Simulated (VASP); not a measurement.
A run of VASP 6.6.1 is set up as follows.

INCAR

```
SYSTEM = Be
ALGO = Normal
EDIFF = 1E-7
EDIFFG = -0.002
ENCUT = 600
GGA = PE
GGA_COMPAT = .FALSE.
IBRION = 2
ISIF = 3
ISMEAR = 0
IVDW = 12
LASPH = .TRUE.
LCHARG = .FALSE.
LREAL = .FALSE.
LWAVE = .FALSE.
NELM = 120
NELMIN = 4
NSW = 100
PREC = Accurate
SIGMA = 0.1
```

The input KPOINTS:

```
k-points
0
G
  21 21 12
  0 0 0
```

File POSCAR:

```
Be
1.0
    2.2237038425      0.0000000000      0.0000000000
   -1.1118519213      1.9257840181      0.0000000000
    0.0000000000      0.0000000000      3.4736294977
Be
2
Direct
    0.3333333333      0.6666666667      0.2500000000
    0.6666666667      0.3333333333      0.7500000000
```

Potentials or basis: VASP PAW PBE potentials, release 64 (Be).

Launch:

```bash
$ cat potpaw_PBE.64/Be/POTCAR > POTCAR
$ mpirun -np 1 vasp_std > vasp.out
```

Predict the relaxed cell.

a = 2.215 Å, b = 2.215 Å, c = 3.502 Å, α = 90.00°, β = 90.00°, γ = 120.00°.

Predict the relaxed volume.

7.44 Å³/atom.

What does it give for the band gap on the k mesh?

Zero (bands 2 and 3 overlap by 2.15 eV).

Estimate the space group after relaxing (to 0.1 Å).

P6_3/mmc (No. 194).

The path:
| step | energy change (eV) | largest force (eV/Å) | pressure (GPa) | volume (Å³) |
| --- | --- | --- | --- | --- |
| 1 | 0.0000 | 0.0000 | 0.22 | 14.88 |
| 2 | -0.0017 | 0.0000 | -0.12 | 14.90 |
| 3 | -0.0017 | 0.0000 | -0.15 | 14.90 |
| 4 | -0.0017 | 0.0000 | -0.01 | 14.88 |

Cost: the PBE+D3(BJ) cell relaxation behind this (2 atoms in its input) took 32 s of wall time on one MPI rank of Intel Xeon Platinum 8375C (Ice Lake). The host was shared with other jobs, which can slow a run.
